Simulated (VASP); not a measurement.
# LaO3 (ReO3 type) (Pm-3m) in VASP: single point with PBE

Aim: the single point of LaO3 (ReO3 type) with PBE.

All numbers are computed with VASP 6.6.1; they aren't measurements. Logs are shortened: lines on timing, memory, paths and dates and some standing lists are left out, and cuts for length are marked.

### Step 1. The cell of the first run

Symmetry: Pm-3m, No. 221, cubic system. Conventional cell: a = 4.579 Å, b = 4.579 Å, c = 4.579 Å, α = 90.00°, β = 90.00°, γ = 90.00°. Within 3.0 Å of La (site symmetry m-3m) lie 6 O at 2.29 Å. O (site symmetry 4/mmm) has 2 La at 2.29 Å within 3.0 Å.

### Step 2. Single point, PBE

File INCAR:

```
PREC     = Accurate       # precision mode
ENCUT    = 520            # plane-wave cutoff, eV
EDIFF    = 1E-7           # SCF threshold, eV
ISMEAR   = -1             # smearing method
SIGMA    = 0.06122561905347299 # smearing width, eV
LREAL    = F              # projectors in reciprocal space
LASPH    = T              # aspherical terms in the spheres
NELM     = 100            # most SCF steps
ALGO     = Normal         # electronic algorithm
ISIF     = 2              # what is computed and relaxed
LWAVE    = F              # write WAVECAR
LCHARG   = T              # write CHGCAR
GGA      = PE             # functional
LELF     = T              # ELF
LVHAR    = T            
NBANDS   = 22             # bands
```

File KPOINTS:

```
Automatic mesh
0
Gamma
  12 12 12
```

File POSCAR:

```
LaO3
1.0
    4.5793124839      0.0000000000      0.0000000000
    0.0000000000      4.5793124839      0.0000000000
    0.0000000000      0.0000000000      4.5793124839
La O
1 3
Direct
    0.0000000000      0.0000000000      0.0000000000
    0.5000000000      0.0000000000      0.0000000000
    0.0000000000      0.5000000000      0.0000000000
    0.0000000000      0.0000000000      0.5000000000
```

Potentials or basis: VASP PAW PBE potentials, release 64 (La, O).

Run with:

```
cat potpaw_PBE.64/La/POTCAR potpaw_PBE.64/O/POTCAR > POTCAR
mpirun -np 1 vasp_std > vasp.out
```

OUTCAR:

```text
PREC = Accurate
   ENCUT = 520
   EDIFF = 1E-7
   ISMEAR = -1
   LREAL = F
   LASPH = T
   NELM = 100
   ISIF = 2
   GGA = PE

 ion  position               nearest neighbor table
   1  0.000  0.000  0.000-   2 2.29   3 2.29   4 2.29   4 2.29   3 2.29   2 2.29
   2  0.500  0.000  0.000-   1 2.29   1 2.29
   3  0.000  0.500  0.000-   1 2.29   1 2.29
   4  0.000  0.000  0.500-   1 2.29   1 2.29

  LATTYP: Found a simple cubic cell.
 ALAT       =     4.5793124839

  Lattice vectors:

 A1 = (   4.5793124839,   0.0000000000,   0.0000000000)
 A2 = (   0.0000000000,   4.5793124839,   0.0000000000)
 A3 = (   0.0000000000,   0.0000000000,   4.5793124839)

Analysis of symmetry for initial positions (statically):
=====================================================================
 Subroutine PRICEL returns:
 Original cell was already a primitive cell.

 Routine SETGRP: Setting up the symmetry group for a
 simple cubic supercell.

 Subroutine GETGRP returns: Found 48 space group operations
 (whereof 48 operations were pure point group operations)
 out of a pool of 48 trial point group operations.

The static configuration has the point symmetry O_h .

Analysis of symmetry for dynamics (positions and initial velocities):
=====================================================================
 Subroutine PRICEL returns:
 Original cell was already a primitive cell.

 Routine SETGRP: Setting up the symmetry group for a
 simple cubic supercell.

 Subroutine GETGRP returns: Found 48 space group operations
 (whereof 48 operations were pure point group operations)
 out of a pool of 48 trial point group operations.

The dynamic configuration has the point symmetry O_h .

 Subroutine INISYM returns: Found 48 space group operations
 (whereof 48 operations are pure point group operations),
 and found     1 'primitive' translations

----------------------------------------------------------------------------------------

                                     Primitive cell

  volume of cell :      96.0287

  direct lattice vectors                    reciprocal lattice vectors
     4.579312484  0.000000000  0.000000000     0.218373392  0.000000000  0.000000000
     0.000000000  4.579312484  0.000000000     0.000000000  0.218373392  0.000000000
     0.000000000  0.000000000  4.579312484     0.000000000  0.000000000  0.218373392

  length of vectors
     4.579312484  4.579312484  4.579312484     0.218373392  0.218373392  0.218373392

  position of ions in fractional coordinates (direct lattice)
     0.000000000  0.000000000  0.000000000
     0.500000000  0.000000000  0.000000000
     0.000000000  0.500000000  0.000000000
     0.000000000  0.000000000  0.500000000

  ion indices of the primitive-cell ions
   primitive index   ion index
                 1           1
                 2           2
                 3           3
                 4           4

----------------------------------------------------------------------------------------

 KPOINTS: Automatic mesh

Automatic generation of k-mesh.
 Grid dimensions read from file:
 generate k-points for:   12   12   12

 Generating k-lattice:

  Cartesian coordinates                     Fractional coordinates (reciprocal lattice)
     0.018197783  0.000000000  0.000000000     0.083333333  0.000000000  0.000000000
     0.000000000  0.018197783  0.000000000     0.000000000  0.083333333  0.000000000
     0.000000000  0.000000000  0.018197783     0.000000000  0.000000000  0.083333333

  Length of vectors
     0.018197783  0.018197783  0.018197783

  Shift w.r.t. Gamma in fractional coordinates (k-lattice)
     0.000000000  0.000000000  0.000000000

 Subroutine IBZKPT returns following result:
 ===========================================

 Found     84 irreducible k-points:

 Following reciprocal coordinates:
            Coordinates               Weight
  0.000000  0.000000  0.000000      1.000000
  0.083333  0.000000  0.000000      6.000000
  0.166667  0.000000  0.000000      6.000000
  0.250000  0.000000  0.000000      6.000000
  0.333333  0.000000  0.000000      6.000000
  0.416667  0.000000  0.000000      6.000000
[... 16 lines left out ...]
  0.333333  0.333333  0.000000     12.000000
  0.416667  0.333333  0.000000     24.000000
 [... further k-points ...]
   k-points           NKPTS =     84   k-points in BZ     NKDIM =     84   number of bands    NBANDS=     22
   number of dos      NEDOS =    301   number of ions     NIONS =      4
   total plane-waves  NPLWV =  46656
   dimension x,y,z NGX =    36 NGY =   36 NGZ =   36
   dimension x,y,z NGXF=    72 NGYF=   72 NGZF=   72
   ions per type =               1   3
   NGX,Y,Z   is equivalent  to a cutoff of  13.07, 13.07, 13.07 a.u.
   NGXF,Y,Z  is equivalent  to a cutoff of  26.14, 26.14, 26.14 a.u.
 SYSTEM =  unknown system
   PREC   = accura    normal or accurate (medium, high low for compatibility)
   ISTART =      0    job   : 0-new  1-cont  2-samecut
   ICHARG =      2    charge: 1-file 2-atom 10-const
   ISPIN  =      1    spin polarized calculation?
   LNONCOLLINEAR =      F non collinear calculations
   LSORBIT =      F    spin-orbit coupling
   LASPH  =      T    aspherical Exc in radial PAW
   ENCUT  =  520.0 eV  38.22 Ry    6.18 a.u.   8.51  8.51  8.51*2*pi/ulx,y,z
   NELM   =    100;   NELMIN=  2; NELMDL= -5     # of ELM steps
   EDIFF  = 0.1E-06   stopping-criterion for ELM
   LREAL  =      F    real-space projection
   EDIFFG = 0.1E-05   stopping-criterion for IOM
   NSW    =      0    number of steps for IOM
   IBRION =     -1    ionic relax: 0-MD 1-quasi-New 2-CG
   NFREE  =      0    steps in history (QN), initial steepest desc. (CG)
   ISIF   =      2    stress and relaxation
   ISYM   =      2    0-nonsym 1-usesym 2-fastsym
   POTIM  = 0.5000    time-step for ionic-motion
   TEBEG  =    0.0;   TEEND  =   0.0 temperature during run
   PSTRESS=    0.0 pullay stress
   NELECT =      29.0000    total number of electrons
   NUPDOWN=      -1.0000    fix difference up-down
   EMIN   =  10.00;   EMAX   =-10.00  energy-range for DOS
   EFERMI =   0.00;   METHOD = LEGACY
   ISMEAR =    -1;   SIGMA  =   0.06  broadening in eV -4-tet -1-fermi 0-gaus
   EFERMI_NEDOS =   21; number of points for ismear=-14 and -15
   IALGO  =     38    algorithm
   IMIX   =      4    mixing-type and parameters
     AMIX     =   0.40;   BMIX     =  1.00
     AMIX_MAG =   1.60;   BMIX_MAG =  1.00
  volume/ion in A,a.u.               =      24.01       162.01
  Fermi-wavevector in a.u.,A,eV,Ry     =   1.098349  2.075580 16.413682  1.206372
  Thomas-Fermi vector in A             =   2.234725
   LORBIT       =      0    0 simple, 1 ext, 2 COOP (PROOUT), +10 PAW based schemes
   GGA     = PE    functional components
   LHFCALC =     F    Hartree Fock is set to
   AEXX    =    0.0000 exact exchange contribution
   IVDW    =     0    specifies the selected vdW correction
   LEPSILON=     F    determine dielectric tensor
   LRPA    =     F    only Hartree local field effects (RPA)
 non-spin polarized calculation
  energy-cutoff  :      520.00
  volume of cell :       96.03
 maximum number of plane-waves:      2612
 NGX is ok and might be reduce to    36
   NGX = 17   NGY = 17   NGZ = 17

 number of electron      29.0000017 magnetization

 Free energy of the ion-electron system (eV)
  ---------------------------------------------------
  ext. energy  EPLUGINS =         0.00000000
  ---------------------------------------------------
  free energy    TOTEN  =       -23.74934513 eV

  energy without entropy =      -23.63761471  energy(sigma->0) =      -23.69347992

 E-fermi :  -1.3952     XC(G=0):  -7.3618

 val. band max:       -1.3951983870   @ k =   0.5000   0.2500   0.0833
 cond. band min:      -1.3943281976   @ k =   0.4167   0.2500   0.2500
 fundamental gap:      0.0008701894
 Fermi energy:        -1.3951607609

 k-point     1 :       0.0000    0.0000    0.0000
  band No.  band energies     occupation
      1     -30.2476      2.00000
      2     -17.0455      2.00000
      3     -17.0455      2.00000
      4     -16.6607      2.00000
      5     -14.4794      2.00000
      6     -14.4794      2.00000
[... 14 lines left out ...]
     21       5.1874      0.00000
     22       5.5512      0.00000

 k-point     2 :       0.0833    0.0000    0.0000
  band No.  band energies     occupation
      1     -30.2455      2.00000
      2     -17.1409      2.00000
      3     -17.0453      2.00000
      4     -16.7100      2.00000
      5     -14.4778      2.00000
      6     -14.4778      2.00000
[... 14 lines left out ...]
     21       5.1934      0.00000
     22       5.5850      0.00000

 k-point     3 :       0.1667    0.0000    0.0000
  band No.  band energies     occupation
      1     -30.2398      2.00000
      2     -17.4074      2.00000
      3     -17.0448      2.00000
      4     -16.7597      2.00000
      5     -14.4734      2.00000
      6     -14.4734      2.00000
[... 14 lines left out ...]
     21       5.4107      0.00000
     22       5.4944      0.00000

 k-point     4 :       0.2500    0.0000    0.0000
  band No.  band energies     occupation
      1     -30.2319      2.00000
      2     -17.7195      2.00000
      3     -17.0437      2.00000
      4     -16.7783      2.00000
      5     -14.4674      2.00000
      6     -14.4674      2.00000
[... 14 lines left out ...]
     21       5.3636      0.00000
     22       5.6071      0.00000

 k-point     5 :       0.3333    0.0000    0.0000
  band No.  band energies     occupation
      1     -30.2240      2.00000
      2     -17.9807      2.00000
      3     -17.0430      2.00000
      4     -16.7850      2.00000
      5     -14.4614      2.00000
      6     -14.4614      2.00000
[... 417 lines left out ...]
 k-point    22 :       0.5000    0.2500    0.0000
  band No.  band energies     occupation
      1     -30.2003      2.00000
      2     -18.2020      2.00000
      3     -17.7069      2.00000
      4     -16.9077      2.00000
      5     -14.4434      2.00000
      6     -13.1242      2.00000
[... 14 lines left out ...]
     21       5.1983      0.00000
     22       5.3236      0.00000

 k-point    23 :       0.3333    0.3333    0.0000
  band No.  band energies     occupation
      1     -30.2003      2.00000
      2     -17.9901      2.00000
      3     -17.9549      2.00000
      4     -16.9100      2.00000
      5     -14.4434      2.00000
      6     -12.5664      2.00000
[... 14 lines left out ...]
     21       5.2451      0.00000
     22       5.2558      0.00000

 k-point    24 :       0.4167    0.3333    0.0000
  band No.  band energies     occupation
      1     -30.1944      2.00000
      2     -18.1421      2.00000
      3     -17.9704      2.00000
      4     -16.9110      2.00000
      5     -14.4390      2.00000
      6     -12.5370      2.00000
[... 14 lines left out ...]
     21       5.2111      0.00000
     22       5.2506      0.00000

 [... further k-points ...]

------------------------ aborting loop because EDIFF is reached ----------------------------------------

  FORCE on cell =-STRESS in cart. coord.  units (eV):
  Direction    XX          YY          ZZ          XY          YZ          ZX
  --------------------------------------------------------------------------------------
  -------------------------------------------------------------------------------------
  Total       -0.7868878     -0.7868878     -0.7868878     -0.0000000      0.0000000     -0.0000000
  in kB      -13.1287252    -13.1287252    -13.1287252     -0.0000000      0.0000000     -0.0000000
  external PRESSURE =     -13.1287252 kB  Pullay stress =       0.0000000 kB

 VOLUME and BASIS-vectors are now :
 -----------------------------------------------------------------------------
  energy-cutoff  :      520.00
  volume of cell :       96.03
      direct lattice vectors                 reciprocal lattice vectors
     4.579312484  0.000000000  0.000000000     0.218373392  0.000000000  0.000000000
     0.000000000  4.579312484  0.000000000     0.000000000  0.218373392  0.000000000
     0.000000000  0.000000000  4.579312484     0.000000000  0.000000000  0.218373392

 POSITION                                       TOTAL-FORCE (eV/Angst)
 -----------------------------------------------------------------------------------
      0.00000      0.00000      0.00000         0.000000      0.000000      0.000000
      2.28966      0.00000      0.00000         0.000000      0.000000      0.000000
      0.00000      2.28966      0.00000         0.000000      0.000000      0.000000
      0.00000      0.00000      2.28966         0.000000      0.000000      0.000000
 -----------------------------------------------------------------------------------
    total drift:                                0.000000      0.000000     -0.000000

  FREE ENERGIE OF THE ION-ELECTRON SYSTEM (eV)
  ---------------------------------------------------
  free  energy   TOTEN  =       -23.7493451327 eV

  energy  without entropy=      -23.6376147067  energy(sigma->0) =      -23.69347992
```

It took 3.7 min on 1 thread of Intel Xeon 8259CL, shared host; peak memory 0.34 GiB.

Results:

| Item | Value |
| --- | --- |
| Free energy | -23.7493 eV |
| Pressure | -1.3 GPa |
| Band gap on the k mesh | zero (an odd number of electrons rules out a gap without spin polarisation) |

Levels at points of the mesh, in eV from the Fermi level:
| k point | band 12 | band 13 | band 14 | band 15 | band 16 | band 17 |
| --- | --- | --- | --- | --- | --- | --- |
| (0.00, 0.00, 0.00) | -0.38 | -0.38 | 0.46 | 0.46 | 0.46 | 6.28 |
| (0.50, 0.00, 0.00) | -0.47 | -0.47 | -0.47 | 0.40 | 0.40 | 6.26 |
| (0.50, 0.50, 0.00) | -0.76 | -0.51 | -0.51 | 0.22 | 0.31 | 6.22 |
| (0.50, 0.50, 0.50) | -1.70 | -1.33 | 0.22 | 0.22 | 0.22 | 6.12 |

Caveat: spin-orbit coupling is left out, which moves the levels of the heavy elements; an odd number of electrons without spin polarisation forces a metal; a magnetic or distorted state may lie lower.
